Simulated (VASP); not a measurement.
The system is ScTeI4.

```
CELL_PARAMETERS angstrom
0.00000 4.79705 4.79705
4.79705 0.00000 4.79705
4.79705 4.79705 0.00000
ATOMIC_POSITIONS crystal
Sc 0.00000 0.00000 0.00000
Te 0.75000 0.75000 0.75000
I 0.87351 0.37550 0.37550
I 0.37550 0.37550 0.37550
I 0.37550 0.87351 0.37550
I 0.37550 0.37550 0.87351
```

The cell was generated, and may not be a known phase.

| Quantity | Value |
| --- | --- |
| Program | VASP 6.6.1 |
| Task | relaxation of cell and atoms |
| Functional | PBE |
| Potentials or basis | VASP PAW PBE potentials, release 64 (Sc_sv, Te, I) |
| Cutoff | 600 eV |
| k mesh | 8 × 8 × 8 |
| Occupations | gaussian, width 0.1 eV |
| Spin | no spin polarisation |

At the start: pressure -1.1 GPa; volume 36.80 Å³/atom.

Problem. Where does the relaxation end?

Solution. Over 6 steps the energy falls by 6.9 meV/atom and the volume is 35.06 Å³/atom (-4.7 %); space group F-43m (No. 216, to 0.1 Å) before and after.

Step by step:
| step | energy change (eV) | largest force (eV/Å) | pressure (GPa) | volume (Å³) |
| --- | --- | --- | --- | --- |
| 1 | 0.0000 | 0.1459 | -1.11 | 220.78 |
| 2 | -0.0387 | 0.0710 | -0.27 | 212.72 |
| 3 | -0.0410 | 0.0444 | 0.02 | 210.37 |
| 4 | -0.0410 | 0.0419 | 0.04 | 210.16 |
| 5 | -0.0413 | 0.0112 | 0.03 | 210.28 |
| 6 | -0.0413 | 0.0018 | 0.02 | 210.34 |

Final structure:
```
Sc Te I
1.0
     0.00000    4.72022    4.72022
     4.72022    0.00000    4.72022
     4.72022    4.72022    0.00000
Sc Te I
1 1 4
Cartesian
  4.7202 0.0000 4.7202
  7.0803 7.0803 7.0803
  3.5376 5.9028 5.9028
  3.5376 3.5376 3.5376
  5.9028 3.5376 5.9028
  5.9028 5.9028 3.5376
```

Caveat: an odd number of electrons without spin polarisation forces a metal; a magnetic or distorted state may lie lower.

Cost: the PBE cell relaxation behind this (6 atoms in its input) took 35 min of wall time on one MPI rank of Intel Xeon 6975P-C (Granite Rapids). Command: `mpirun -np 1 vasp_std > vasp.out`. The host was shared, so the time is rough.
